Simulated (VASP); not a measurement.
# SnBW3 (Pm-3m) in VASP: single point with r2SCAN

Aim: the single point of SnBW3 with r2SCAN.

All numbers are computed with VASP 6.6.1; they aren't measurements. Logs are shortened: lines on timing, memory, paths and dates and some standing lists are left out, and cuts for length are marked.

**1. The cell of the first run**

The structure is cubic, space group Pm-3m (No. 221). Conventional cell: a = 4.347 Å, b = 4.347 Å, c = 4.347 Å, α = 90.00°, β = 90.00°, γ = 90.00°. Within 2.9 Å of W (site symmetry 4/mmm) lie 2 B at 2.17 Å. Within 4.0 Å of Sn (site symmetry m-3m) lie 12 W at 3.07 Å and 8 B at 3.76 Å. B (site symmetry m-3m) has 6 W at 2.17 Å within 2.9 Å.

**2. Single point, r2SCAN**

POSCAR

```
SnBW3
1.0
    4.3466990000      0.0000000000      0.0000000000
    0.0000000000      4.3466990000      0.0000000000
    0.0000000000      0.0000000000      4.3466990000
W Sn B
3 1 1
Direct
    0.0000000000      0.5000000000      0.5000000000
    0.5000000000      0.0000000000      0.5000000000
    0.5000000000      0.5000000000      0.0000000000
    0.0000000000      0.0000000000      0.0000000000
    0.5000000000      0.5000000000      0.5000000000
```

INCAR.step1

```
SYSTEM = SnBW3
PREC = Accurate ; ENCUT = 550
ISMEAR = -1 ; SIGMA = 0.063
LREAL = .False. ; LASPH = .True.
NELM = 120 ; NBANDS = 38
GGA = PE ; ALGO = Normal
EDIFF = 1E-5 ; LWAVE = .True.
LCHARG = .False. ; GGA_COMPAT = .False.
```

INCAR.step2

```
SYSTEM = SnBW3
PREC = Accurate ; ENCUT = 550
EDIFF = 1E-6 ; ISMEAR = -1
SIGMA = 0.063 ; LREAL = .False.
LASPH = .True. ; NELM = 120
ALGO = Normal ; ISIF = 2
LWAVE = .False. ; LCHARG = .False.
METAGGA = R2SCAN ; LMIXTAU = .True.
NBANDS = 38 ; ISTART = 1
GGA_COMPAT = .False.
```

KPOINTS

```
Automatic mesh
0
Gamma
  8 8 8
  0 0 0
```

Potentials or basis: VASP PAW PBE potentials, release 64 (W_sv, Sn_d, B).

Command:

```sh
> cat potpaw_PBE.64/W_sv/POTCAR potpaw_PBE.64/Sn_d/POTCAR potpaw_PBE.64/B/POTCAR > POTCAR
> cp INCAR.step1 INCAR
> mpirun -np 1 vasp_std > vasp.out
> cp INCAR.step2 INCAR
> mpirun -np 1 vasp_std > vasp.out
```

OUTCAR:

```text
SYSTEM = SnBW3
   PREC = Accurate
   ENCUT = 550
   EDIFF = 1E-6
   ISMEAR = -1
   LREAL = .False.
   LASPH = .True.
   NELM = 120
   ISIF = 2
   METAGGA = R2SCAN
   ISTART = 1

 ion  position               nearest neighbor table
   1  0.000  0.500  0.500-   5 2.17   5 2.17   4 3.07   2 3.07   3 3.07   4 3.07   2 3.07   4 3.07
                             4 3.07   2 3.07   3 3.07   3 3.07   3 3.07   2 3.07
   2  0.500  0.000  0.500-   5 2.17   5 2.17   4 3.07   1 3.07   3 3.07   4 3.07   1 3.07   3 3.07
                             3 3.07   3 3.07   1 3.07   4 3.07   4 3.07   1 3.07
   3  0.500  0.500  0.000-   5 2.17   5 2.17   4 3.07   1 3.07   1 3.07   2 3.07   2 3.07   2 3.07
                             4 3.07   2 3.07   1 3.07   4 3.07   1 3.07   4 3.07
   4  0.000  0.000  0.000-   1 3.07   2 3.07   3 3.07   1 3.07   2 3.07   1 3.07   3 3.07   1 3.07
                             2 3.07   3 3.07   2 3.07   3 3.07
   5  0.500  0.500  0.500-   1 2.17   2 2.17   3 2.17   3 2.17   2 2.17   1 2.17

  LATTYP: Found a simple cubic cell.
 ALAT       =     4.3466990000

  Lattice vectors:

 A1 = (   4.3466990000,   0.0000000000,   0.0000000000)
 A2 = (   0.0000000000,   4.3466990000,   0.0000000000)
 A3 = (   0.0000000000,   0.0000000000,   4.3466990000)

Analysis of symmetry for initial positions (statically):
=====================================================================
 Subroutine PRICEL returns:
 Original cell was already a primitive cell.

 Routine SETGRP: Setting up the symmetry group for a
 simple cubic supercell.

 Subroutine GETGRP returns: Found 48 space group operations
 (whereof 48 operations were pure point group operations)
 out of a pool of 48 trial point group operations.

The static configuration has the point symmetry O_h .

Analysis of symmetry for dynamics (positions and initial velocities):
=====================================================================
 Subroutine PRICEL returns:
 Original cell was already a primitive cell.

 Routine SETGRP: Setting up the symmetry group for a
 simple cubic supercell.

 Subroutine GETGRP returns: Found 48 space group operations
 (whereof 48 operations were pure point group operations)
 out of a pool of 48 trial point group operations.

The dynamic configuration has the point symmetry O_h .

 Subroutine INISYM returns: Found 48 space group operations
 (whereof 48 operations are pure point group operations),
 and found     1 'primitive' translations

----------------------------------------------------------------------------------------

                                     Primitive cell

  volume of cell :      82.1256

  direct lattice vectors                    reciprocal lattice vectors
     4.346699000  0.000000000  0.000000000     0.230059638  0.000000000  0.000000000
     0.000000000  4.346699000  0.000000000     0.000000000  0.230059638  0.000000000
     0.000000000  0.000000000  4.346699000     0.000000000  0.000000000  0.230059638

  length of vectors
     4.346699000  4.346699000  4.346699000     0.230059638  0.230059638  0.230059638

  position of ions in fractional coordinates (direct lattice)
     0.000000000  0.500000000  0.500000000
     0.500000000  0.000000000  0.500000000
     0.500000000  0.500000000  0.000000000
     0.000000000  0.000000000  0.000000000
     0.500000000  0.500000000  0.500000000

  ion indices of the primitive-cell ions
   primitive index   ion index
                 1           1
                 2           2
                 3           3
                 4           4
                 5           5

----------------------------------------------------------------------------------------

 KPOINTS: Automatic mesh

Automatic generation of k-mesh.
 Grid dimensions read from file:
 generate k-points for:    8    8    8

 Generating k-lattice:

  Cartesian coordinates                     Fractional coordinates (reciprocal lattice)
     0.028757455  0.000000000  0.000000000     0.125000000  0.000000000  0.000000000
     0.000000000  0.028757455  0.000000000     0.000000000  0.125000000  0.000000000
     0.000000000  0.000000000  0.028757455     0.000000000  0.000000000  0.125000000

  Length of vectors
     0.028757455  0.028757455  0.028757455

  Shift w.r.t. Gamma in fractional coordinates (k-lattice)
     0.000000000  0.000000000  0.000000000

 Subroutine IBZKPT returns following result:
 ===========================================

 Found     35 irreducible k-points:

 Following reciprocal coordinates:
            Coordinates               Weight
  0.000000  0.000000  0.000000      1.000000
  0.125000  0.000000  0.000000      6.000000
  0.250000  0.000000  0.000000      6.000000
  0.375000  0.000000  0.000000      6.000000
  0.500000  0.000000  0.000000      3.000000
  0.125000  0.125000  0.000000     12.000000
[... 16 lines left out ...]
  0.375000  0.375000  0.125000     24.000000
  0.500000  0.375000  0.125000     24.000000
 [... further k-points ...]
   k-points           NKPTS =     35   k-points in BZ     NKDIM =     35   number of bands    NBANDS=     38
   number of dos      NEDOS =    301   number of ions     NIONS =      5
   total plane-waves  NPLWV =  46656
   dimension x,y,z NGX =    36 NGY =   36 NGZ =   36
   dimension x,y,z NGXF=    72 NGYF=   72 NGZF=   72
   ions per type =               3   1   1
   NGX,Y,Z   is equivalent  to a cutoff of  13.77, 13.77, 13.77 a.u.
   NGXF,Y,Z  is equivalent  to a cutoff of  27.54, 27.54, 27.54 a.u.
 SYSTEM =  SnBW3
   PREC   = accura    normal or accurate (medium, high low for compatibility)
   ISTART =      1    job   : 0-new  1-cont  2-samecut
   ICHARG =      0    charge: 1-file 2-atom 10-const
   ISPIN  =      1    spin polarized calculation?
   LNONCOLLINEAR =      F non collinear calculations
   LSORBIT =      F    spin-orbit coupling
   LASPH  =      T    aspherical Exc in radial PAW
   ENCUT  =  550.0 eV  40.42 Ry    6.36 a.u.   8.31  8.31  8.31*2*pi/ulx,y,z
   NELM   =    120;   NELMIN=  2; NELMDL=  0     # of ELM steps
   EDIFF  = 0.1E-05   stopping-criterion for ELM
   LREAL  =      F    real-space projection
   EDIFFG = 0.1E-04   stopping-criterion for IOM
   NSW    =      0    number of steps for IOM
   IBRION =     -1    ionic relax: 0-MD 1-quasi-New 2-CG
   NFREE  =      0    steps in history (QN), initial steepest desc. (CG)
   ISIF   =      2    stress and relaxation
   ISYM   =      2    0-nonsym 1-usesym 2-fastsym
   POTIM  = 0.5000    time-step for ionic-motion
   TEBEG  =    0.0;   TEEND  =   0.0 temperature during run
   PSTRESS=    0.0 pullay stress
   NELECT =      59.0000    total number of electrons
   NUPDOWN=      -1.0000    fix difference up-down
   EMIN   =  10.00;   EMAX   =-10.00  energy-range for DOS
   EFERMI =   0.00;   METHOD = LEGACY
   ISMEAR =    -1;   SIGMA  =   0.06  broadening in eV -4-tet -1-fermi 0-gaus
   EFERMI_NEDOS =   21; number of points for ismear=-14 and -15
   IALGO  =     38    algorithm
   IMIX   =      4    mixing-type and parameters
     AMIX     =   0.40;   BMIX     =  1.00
     AMIX_MAG =   1.60;   BMIX_MAG =  1.00
  volume/ion in A,a.u.               =      16.43       110.84
  Fermi-wavevector in a.u.,A,eV,Ry     =   1.466220  2.770755 29.249837  2.149802
  Thomas-Fermi vector in A             =   2.581984
   LORBIT       =      0    0 simple, 1 ext, 2 COOP (PROOUT), +10 PAW based schemes
   METAGGA = R2SCAN    functional components
   LHFCALC =     F    Hartree Fock is set to
   AEXX    =    0.0000 exact exchange contribution
   IVDW    =     0    specifies the selected vdW correction
   LEPSILON=     F    determine dielectric tensor
   LRPA    =     F    only Hartree local field effects (RPA)
 non-spin polarized calculation
  energy-cutoff  :      550.00
  volume of cell :       82.13
 maximum number of plane-waves:      2469
 NGX is ok and might be reduce to    36

 number of electron      58.9999995 magnetization

 Free energy of the ion-electron system (eV)
  ---------------------------------------------------
  ext. energy  EPLUGINS =         0.00000000
  ---------------------------------------------------
  free energy    TOTEN  =      -183.38837553 eV

  energy without entropy =     -183.34495913  energy(sigma->0) =     -183.36666733

 E-fermi :   9.7523     XC(G=0): -13.6277

 val. band max:        9.7484226078   @ k =   0.5000   0.2500   0.0000
 cond. band min:       9.7557079716   @ k =   0.3750   0.3750   0.0000
 fundamental gap:      0.0072853638
 Fermi energy:         9.7523146216

 k-point     1 :       0.0000    0.0000    0.0000
  band No.  band energies     occupation
      1     -66.3908      2.00000
      2     -66.3450      2.00000
      3     -66.3450      2.00000
      4     -30.1396      2.00000
      5     -30.1396      2.00000
      6     -30.1396      2.00000
[... 30 lines left out ...]
     37      12.9593      0.00000
     38      13.7329      0.00000

 k-point     2 :       0.1250    0.0000    0.0000
  band No.  band energies     occupation
      1     -66.3893      2.00000
      2     -66.3465      2.00000
      3     -66.3449      2.00000
      4     -30.1307      2.00000
      5     -30.1307      2.00000
      6     -30.1255      2.00000
[... 30 lines left out ...]
     37      13.7408      0.00000
     38      13.7784      0.00000

 k-point     3 :       0.2500    0.0000    0.0000
  band No.  band energies     occupation
      1     -66.3850      2.00000
      2     -66.3508      2.00000
      3     -66.3449      2.00000
      4     -30.1068      2.00000
      5     -30.1068      2.00000
      6     -30.0859      2.00000
[... 30 lines left out ...]
     37      13.7401      0.00000
     38      13.7898      0.00000

 k-point     4 :       0.3750    0.0000    0.0000
  band No.  band energies     occupation
      1     -66.3791      2.00000
      2     -66.3567      2.00000
      3     -66.3449      2.00000
      4     -30.0771      2.00000
      5     -30.0771      2.00000
      6     -30.0298      2.00000
[... 30 lines left out ...]
     37      13.8136      0.00000
     38      14.0034      0.00000
[... 703 lines left out ...]
      4     -30.1064      2.00000
      5     -30.0791      2.00000
      6     -30.0183      2.00000
[... 30 lines left out ...]
     37      13.9413      0.00000
     38      14.7002      0.00000

 k-point    23 :       0.3750    0.3750    0.1250
  band No.  band energies     occupation
      1     -66.3691      2.00000
      2     -66.3580      2.00000
      3     -66.3536      2.00000
      4     -30.1295      2.00000
      5     -30.0868      2.00000
      6     -30.0172      2.00000
[... 30 lines left out ...]
     37      13.7614      0.00000
     38      14.7599      0.00000

 k-point    24 :       0.5000    0.3750    0.1250
  band No.  band energies     occupation
      1     -66.3656      2.00000
      2     -66.3603      2.00000
      3     -66.3548      2.00000
      4     -30.1141      2.00000
      5     -30.1125      2.00000
      6     -30.0194      2.00000
[... 30 lines left out ...]
     37      13.8830      0.00000
     38      14.7158      0.00000

 [... further k-points ...]

------------------------ aborting loop because EDIFF is reached ----------------------------------------

  FORCE on cell =-STRESS in cart. coord.  units (eV):
  Direction    XX          YY          ZZ          XY          YZ          ZX
  --------------------------------------------------------------------------------------
  -------------------------------------------------------------------------------------
  Total       -7.1863292     -7.1863292     -7.1863292     -0.0000000      0.0000000     -0.0000000
  in kB     -140.1970870   -140.1970870   -140.1970870     -0.0000000      0.0000000     -0.0000000
  external PRESSURE =    -140.1970870 kB  Pullay stress =       0.0000000 kB

 VOLUME and BASIS-vectors are now :
 -----------------------------------------------------------------------------
  energy-cutoff  :      550.00
  volume of cell :       82.13
      direct lattice vectors                 reciprocal lattice vectors
     4.346699000  0.000000000  0.000000000     0.230059638  0.000000000  0.000000000
     0.000000000  4.346699000  0.000000000     0.000000000  0.230059638  0.000000000
     0.000000000  0.000000000  4.346699000     0.000000000  0.000000000  0.230059638

 POSITION                                       TOTAL-FORCE (eV/Angst)
 -----------------------------------------------------------------------------------
      0.00000      2.17335      2.17335         0.000000      0.000000      0.000000
      2.17335      0.00000      2.17335         0.000000      0.000000      0.000000
      2.17335      2.17335      0.00000         0.000000      0.000000      0.000000
      0.00000      0.00000      0.00000         0.000000      0.000000      0.000000
      2.17335      2.17335      2.17335         0.000000      0.000000      0.000000
 -----------------------------------------------------------------------------------
    total drift:                                0.000000      0.000000      0.000000

  FREE ENERGIE OF THE ION-ELECTRON SYSTEM (eV)
  ---------------------------------------------------
  free  energy   TOTEN  =      -183.3883755333 eV

  energy  without entropy=     -183.3449591310  energy(sigma->0) =     -183.36666733
```

Run time: 6.3 min. Hardware: 1 thread of Intel Xeon 8481C, shared host; peak memory 0.29 GiB.

What came out:

```
Free energy            : -183.3884 eV
Pressure               : -14.0 GPa
Band gap on the k mesh : zero (an odd number of electrons rules out a gap without spin polarisation)
```

Caveat: the cell stands under tension; the PAW data sets were made with another functional, which shifts forces and pressure a little; spin-orbit coupling is left out, which moves the levels of the heavy elements.
